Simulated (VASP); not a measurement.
# HoGeF4 (P4/mmm) in VASP: single point with PBE

Aim: the single point of HoGeF4 with PBE.

All numbers are computed with VASP 6.6.1; they aren't measurements. Logs are shortened: lines on timing, memory, paths and dates and some standing lists are left out, and cuts for length are marked.

**1. The cell of the first run**

It takes space group P4/mmm (No. 123, tetragonal). Conventional cell: a = 3.438 Å, b = 3.438 Å, c = 8.689 Å, α = 90.00°, β = 90.00°, γ = 90.00°. Ho (site symmetry 4/mmm) has 2 F at 1.99 Å within 2.6 Å. Within 3.1 Å of Ge (site symmetry 4/mmm) lie 10 F at 2.36 to 2.69 Å. F (site symmetry 4mm) has 5 F at 2.32 to 2.71 Å and 4 Ge at 2.69 Å within 3.1 Å. Within 2.6 Å of F (site symmetry 4mm) lie 1 Ho at 1.99 Å and 1 Ge at 2.36 Å.

**2. Single point, PBE**

File INCAR:

```
  PREC = Accurate
  ENCUT = 600
  EDIFF = 1E-6
  ISMEAR = 0
  SIGMA = 0.1
  LREAL = False
  LASPH = True
  NELM = 200
  ALGO = Normal
  ISIF = 2
  LWAVE = False
  LCHARG = True
  GGA = PE
  LELF = True
  LVHAR = True
  NBANDS = 40
  GGA_COMPAT = False
  LMAXMIX = 6
```

File KPOINTS:

```
regular mesh
0
Gamma
  12 12 6
```

File POSCAR:

```
HoGeF4
1.0
    3.4376624074      0.0000000000      0.0000000000
    0.0000000000      3.4376624074      0.0000000000
    0.0000000000      0.0000000000      8.6885604085
Ho Ge F
1 1 4
Direct
    0.0000000000      0.0000000000      0.5000000000
    0.0000000000      0.0000000000      0.0000000000
    0.5000000000      0.5000000000      0.8666118948
    0.5000000000      0.5000000000      0.1333881052
    0.0000000000      0.0000000000      0.7284842805
    0.0000000000      0.0000000000      0.2715157195
```

Potentials or basis: VASP PAW PBE potentials, release 64 (Ho, Ge_d, F).

On the command line:

```console
cat potpaw_PBE.64/Ho/POTCAR potpaw_PBE.64/Ge_d/POTCAR potpaw_PBE.64/F/POTCAR > POTCAR
mpirun -np 1 vasp_std > vasp.out
```

OUTCAR:

```text
PREC = Accurate
   ENCUT = 600
   EDIFF = 1E-6
   ISMEAR = 0
   LREAL = False
   LASPH = True
   NELM = 200
   ISIF = 2
   GGA = PE

 ion  position               nearest neighbor table
   1  0.000  0.000  0.500-   5 1.99   6 1.99
   2  0.000  0.000  0.000-   5 2.36   6 2.36
   3  0.500  0.500  0.867-
   4  0.500  0.500  0.133-
   5  0.000  0.000  0.728-   1 1.99   2 2.36
   6  0.000  0.000  0.272-   1 1.99   2 2.36

  LATTYP: Found a simple tetragonal cell.
 ALAT       =     3.4376624074
 C/A-ratio  =     2.5274617978

  Lattice vectors:

 A1 = (   3.4376624074,   0.0000000000,   0.0000000000)
 A2 = (   0.0000000000,   3.4376624074,   0.0000000000)
 A3 = (   0.0000000000,   0.0000000000,   8.6885604085)

Analysis of symmetry for initial positions (statically):
=====================================================================
 Subroutine PRICEL returns:
 Original cell was already a primitive cell.

 Routine SETGRP: Setting up the symmetry group for a
 simple tetragonal supercell.

 Subroutine GETGRP returns: Found 16 space group operations
 (whereof 16 operations were pure point group operations)
 out of a pool of 16 trial point group operations.

The static configuration has the point symmetry D_4h.

Analysis of symmetry for dynamics (positions and initial velocities):
=====================================================================
 Subroutine PRICEL returns:
 Original cell was already a primitive cell.

 Routine SETGRP: Setting up the symmetry group for a
 simple tetragonal supercell.

 Subroutine GETGRP returns: Found 16 space group operations
 (whereof 16 operations were pure point group operations)
 out of a pool of 16 trial point group operations.

The dynamic configuration has the point symmetry D_4h.

 Subroutine INISYM returns: Found 16 space group operations
 (whereof 16 operations are pure point group operations),
 and found     1 'primitive' translations

----------------------------------------------------------------------------------------

                                     Primitive cell

  volume of cell :     102.6773

  direct lattice vectors                    reciprocal lattice vectors
     3.437662407  0.000000000  0.000000000     0.290895347  0.000000000  0.000000000
     0.000000000  3.437662407  0.000000000     0.000000000  0.290895347  0.000000000
     0.000000000  0.000000000  8.688560409     0.000000000  0.000000000  0.115093865

  length of vectors
     3.437662407  3.437662407  8.688560409     0.290895347  0.290895347  0.115093865

  position of ions in fractional coordinates (direct lattice)
     0.000000000  0.000000000  0.500000000
     0.000000000  0.000000000  0.000000000
     0.500000000  0.500000000  0.866611895
     0.500000000  0.500000000  0.133388105
     0.000000000  0.000000000  0.728484280
     0.000000000  0.000000000  0.271515720

  ion indices of the primitive-cell ions
   primitive index   ion index
                 1           1
                 2           2
                 3           3
                 4           4
                 5           5
                 6           6

----------------------------------------------------------------------------------------

 KPOINTS: regular mesh

Automatic generation of k-mesh.
 Grid dimensions read from file:
 generate k-points for:   12   12    6

 Generating k-lattice:

  Cartesian coordinates                     Fractional coordinates (reciprocal lattice)
     0.024241279  0.000000000  0.000000000     0.083333333  0.000000000  0.000000000
     0.000000000  0.024241279  0.000000000     0.000000000  0.083333333  0.000000000
     0.000000000  0.000000000  0.019182311     0.000000000  0.000000000  0.166666667

  Length of vectors
     0.024241279  0.024241279  0.019182311

  Shift w.r.t. Gamma in fractional coordinates (k-lattice)
     0.000000000  0.000000000  0.000000000

 Subroutine IBZKPT returns following result:
 ===========================================

 Found    112 irreducible k-points:

 Following reciprocal coordinates:
            Coordinates               Weight
  0.000000  0.000000  0.000000      1.000000
  0.083333  0.000000  0.000000      4.000000
  0.166667  0.000000  0.000000      4.000000
  0.250000  0.000000  0.000000      4.000000
  0.333333  0.000000  0.000000      4.000000
  0.416667  0.000000  0.000000      4.000000
[... 16 lines left out ...]
  0.333333  0.333333  0.000000      4.000000
  0.416667  0.333333  0.000000      8.000000
 [... further k-points ...]
   k-points           NKPTS =    112   k-points in BZ     NKDIM =    112   number of bands    NBANDS=     40
   number of dos      NEDOS =    301   number of ions     NIONS =      6
   total plane-waves  NPLWV =  54880
   dimension x,y,z NGX =    28 NGY =   28 NGZ =   70
   dimension x,y,z NGXF=    56 NGYF=   56 NGZF=  140
   ions per type =               1   1   4
   NGX,Y,Z   is equivalent  to a cutoff of  13.54, 13.54, 13.39 a.u.
   NGXF,Y,Z  is equivalent  to a cutoff of  27.08, 27.08, 26.79 a.u.
 SYSTEM =  unknown system
   PREC   = accura    normal or accurate (medium, high low for compatibility)
   ISTART =      0    job   : 0-new  1-cont  2-samecut
   ICHARG =      2    charge: 1-file 2-atom 10-const
   ISPIN  =      1    spin polarized calculation?
   LNONCOLLINEAR =      F non collinear calculations
   LSORBIT =      F    spin-orbit coupling
   LASPH  =      T    aspherical Exc in radial PAW
   ENCUT  =  600.0 eV  44.10 Ry    6.64 a.u.   6.87  6.87 17.35*2*pi/ulx,y,z
   NELM   =    200;   NELMIN=  2; NELMDL= -5     # of ELM steps
   EDIFF  = 0.1E-05   stopping-criterion for ELM
   LREAL  =      F    real-space projection
   EDIFFG = 0.1E-04   stopping-criterion for IOM
   NSW    =      0    number of steps for IOM
   IBRION =     -1    ionic relax: 0-MD 1-quasi-New 2-CG
   NFREE  =      0    steps in history (QN), initial steepest desc. (CG)
   ISIF   =      2    stress and relaxation
   ISYM   =      2    0-nonsym 1-usesym 2-fastsym
   POTIM  = 0.5000    time-step for ionic-motion
   TEBEG  =    0.0;   TEEND  =   0.0 temperature during run
   PSTRESS=    0.0 pullay stress
   NELECT =      63.0000    total number of electrons
   NUPDOWN=      -1.0000    fix difference up-down
   EMIN   =  10.00;   EMAX   =-10.00  energy-range for DOS
   EFERMI =   0.00;   METHOD = LEGACY
   ISMEAR =     0;   SIGMA  =   0.10  broadening in eV -4-tet -1-fermi 0-gaus
   EFERMI_NEDOS =   21; number of points for ismear=-14 and -15
   IALGO  =     38    algorithm
   IMIX   =      4    mixing-type and parameters
     AMIX     =   0.40;   BMIX     =  1.00
     AMIX_MAG =   1.60;   BMIX_MAG =  1.00
  volume/ion in A,a.u.               =      17.11       115.48
  Fermi-wavevector in a.u.,A,eV,Ry     =   1.391117  2.628830 26.330075  1.935206
  Thomas-Fermi vector in A             =   2.514987
   LORBIT       =      0    0 simple, 1 ext, 2 COOP (PROOUT), +10 PAW based schemes
   GGA     = PE    functional components
   LHFCALC =     F    Hartree Fock is set to
   AEXX    =    0.0000 exact exchange contribution
   IVDW    =     0    specifies the selected vdW correction
   LEPSILON=     F    determine dielectric tensor
   LRPA    =     F    only Hartree local field effects (RPA)
 non-spin polarized calculation
 Gauss-broadening in eV      SIGMA  =   0.10
  energy-cutoff  :      600.00
  volume of cell :      102.68
 maximum number of plane-waves:      3454
 NGX is ok and might be reduce to    28

 number of electron      62.9999984 magnetization

 Free energy of the ion-electron system (eV)
  ---------------------------------------------------
  ext. energy  EPLUGINS =         0.00000000
  ---------------------------------------------------
  free energy    TOTEN  =       -26.37530249 eV

  energy without entropy =      -26.18928980  energy(sigma->0) =      -26.28229614

 E-fermi :   0.3268     XC(G=0):  -9.3279

 val. band max:        0.3243213210   @ k =   0.2500   0.0833   0.0000
 cond. band min:       0.3275213149   @ k =   0.1667   0.1667   0.3333
 fundamental gap:      0.0031999939
 Fermi energy:         0.3268124221

 k-point     1 :       0.0000    0.0000    0.0000
  band No.  band energies     occupation
      1     -46.2296      2.00000
      2     -24.1195      2.00000
      3     -23.8652      2.00000
      4     -23.8635      2.00000
      5     -23.8308      2.00000
      6     -23.8308      2.00000
[... 32 lines left out ...]
     39       6.8642      0.00000
     40       7.0591      0.00000

 k-point     2 :       0.0833    0.0000    0.0000
  band No.  band energies     occupation
      1     -46.2278      2.00000
      2     -24.1161      2.00000
      3     -23.8644      2.00000
      4     -23.8628      2.00000
      5     -23.8315      2.00000
      6     -23.8308      2.00000
[... 32 lines left out ...]
     39       6.6678      0.00000
     40       6.8070      0.00000

 k-point     3 :       0.1667    0.0000    0.0000
  band No.  band energies     occupation
      1     -46.2229      2.00000
      2     -24.1068      2.00000
      3     -23.8637      2.00000
      4     -23.8596      2.00000
      5     -23.8332      2.00000
      6     -23.8309      2.00000
[... 32 lines left out ...]
     39       6.2455      0.00000
     40       6.5939      0.00000

 k-point     4 :       0.2500    0.0000    0.0000
  band No.  band energies     occupation
      1     -46.2162      2.00000
      2     -24.0941      2.00000
      3     -23.8633      2.00000
      4     -23.8547      2.00000
      5     -23.8356      2.00000
      6     -23.8324      2.00000
[... 32 lines left out ...]
     39       5.6939      0.00000
     40       6.4752      0.00000
[... 772 lines left out ...]
     39       6.0381      0.00000
     40       6.3871      0.00000

 k-point    23 :       0.3333    0.3333    0.0000
  band No.  band energies     occupation
      1     -46.1897      2.00000
      2     -24.0470      2.00000
      3     -23.8543      2.00000
      4     -23.8441      2.00000
      5     -23.8424      2.00000
      6     -23.8361      2.00000
[... 32 lines left out ...]
     39       5.1332      0.00000
     40       5.6368      0.00000

 k-point    24 :       0.4167    0.3333    0.0000
  band No.  band energies     occupation
      1     -46.1849      2.00000
      2     -24.0386      2.00000
      3     -23.8534      2.00000
      4     -23.8466      2.00000
      5     -23.8394      2.00000
      6     -23.8369      2.00000
[... 32 lines left out ...]
     39       5.5847      0.00000
     40       5.9647      0.00000

 [... further k-points ...]

------------------------ aborting loop because EDIFF is reached ----------------------------------------

  FORCE on cell =-STRESS in cart. coord.  units (eV):
  Direction    XX          YY          ZZ          XY          YZ          ZX
  --------------------------------------------------------------------------------------
  -------------------------------------------------------------------------------------
  Total       -0.5319724     -0.5319724      1.9314835      0.0000000      0.0000000      0.0000000
  in kB       -8.3009045     -8.3009045     30.1388946      0.0000000      0.0000000      0.0000000
  external PRESSURE =       4.5123619 kB  Pullay stress =       0.0000000 kB

 VOLUME and BASIS-vectors are now :
 -----------------------------------------------------------------------------
  energy-cutoff  :      600.00
  volume of cell :      102.68
      direct lattice vectors                 reciprocal lattice vectors
     3.437662407  0.000000000  0.000000000     0.290895347  0.000000000  0.000000000
     0.000000000  3.437662407  0.000000000     0.000000000  0.290895347  0.000000000
     0.000000000  0.000000000  8.688560409     0.000000000  0.000000000  0.115093865

 POSITION                                       TOTAL-FORCE (eV/Angst)
 -----------------------------------------------------------------------------------
      0.00000      0.00000      4.34428        -0.000000      0.000000      0.000000
      0.00000      0.00000      0.00000        -0.000000      0.000000      0.000000
      1.71883      1.71883      7.52961        -0.000000      0.000000     -0.075946
      1.71883      1.71883      1.15895        -0.000000     -0.000000      0.075946
      0.00000      0.00000      6.32948        -0.000000     -0.000000      0.632368
      0.00000      0.00000      2.35908         0.000000     -0.000000     -0.632368
 -----------------------------------------------------------------------------------
    total drift:                               -0.000000     -0.000000      0.000000

  FREE ENERGIE OF THE ION-ELECTRON SYSTEM (eV)
  ---------------------------------------------------
  free  energy   TOTEN  =       -26.3753024893 eV

  energy  without entropy=      -26.1892897969  energy(sigma->0) =      -26.28229614
```

Run time: 35 min. Hardware: 1 thread of Intel Xeon 8259CL, shared host; peak memory 0.66 GiB.

What came out:

| Item | Value |
| --- | --- |
| Free energy | -26.3753 eV |
| Pressure | 0.5 GPa |
| Largest force | 0.632 eV/Å |
| Band gap on the k mesh | zero (an odd number of electrons rules out a gap without spin polarisation) |

Forces on the atoms (eV/Å):
```
Ho   0.000  0.000  0.000
Ge   0.000  0.000  0.000
F    0.000  0.000 -0.076
F    0.000  0.000  0.076
F    0.000  0.000  0.632
F    0.000  0.000 -0.632
```

Caveat: spin-orbit coupling is left out, which moves the levels of the heavy elements; an odd number of electrons without spin polarisation forces a metal; a magnetic or distorted state may lie lower; the run has no spin polarisation; semilocal functionals describe open f shells poorly, which spoils levels, moments and volumes. With open d or f shells a metallic result of PBE can be an artefact of self-interaction; +U or a hybrid may open a gap.
